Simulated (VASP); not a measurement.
ZnO: single point with LDA

The system is ZnO, a slab with vacuum.

```
CELL_PARAMETERS angstrom
3.19686 0.00000 0.00000
-1.59843 2.76856 0.00000
0.00000 0.00000 28.00000
ATOMIC_POSITIONS crystal
Zn 0.33333 0.66667 0.50000
O 0.66667 0.33333 0.50000
```

```json
{"Program": "VASP 6.6.1", "Task": "single point", "Functional": "LDA", "Potentials or basis": "VASP PAW LDA potentials, release 64 (Zn, O)", "Cutoff": "520 eV", "k mesh": "12 × 12 × 1", "Occupations": "gaussian, width 0.02 eV", "Spin": "no spin polarisation", "Dipole correction": "yes", "Further INCAR settings": "ALGO = Normal; EDIFF = 1e-06; NBANDS = 16; NELMDL = -8"}
```

```yaml
Band_gap_on_the_k_mesh: 1.68 eV
```

Levels at points of the mesh, in eV from the valence-band top:
| k point | band 5 | band 6 | band 7 | band 8 | band 9 | band 10 | band 11 | band 12 | band 13 | band 14 |
| --- | --- | --- | --- | --- | --- | --- | --- | --- | --- | --- |
| (0.00, 0.00, 0.00) | -4.98 | -4.98 | -3.03 | 0.00 | 0.00 | 1.68 | 4.51 | 5.31 | 5.58 | 5.63 |
| (0.50, 0.00, 0.00) | -5.03 | -4.84 | -3.97 | -2.11 | -1.13 | 6.09 | 6.23 | 7.79 | 9.31 | 10.09 |

Run time: 94 s on 1 thread of Intel Xeon 8481C, with other jobs on the host, peak memory 0.3 GiB.
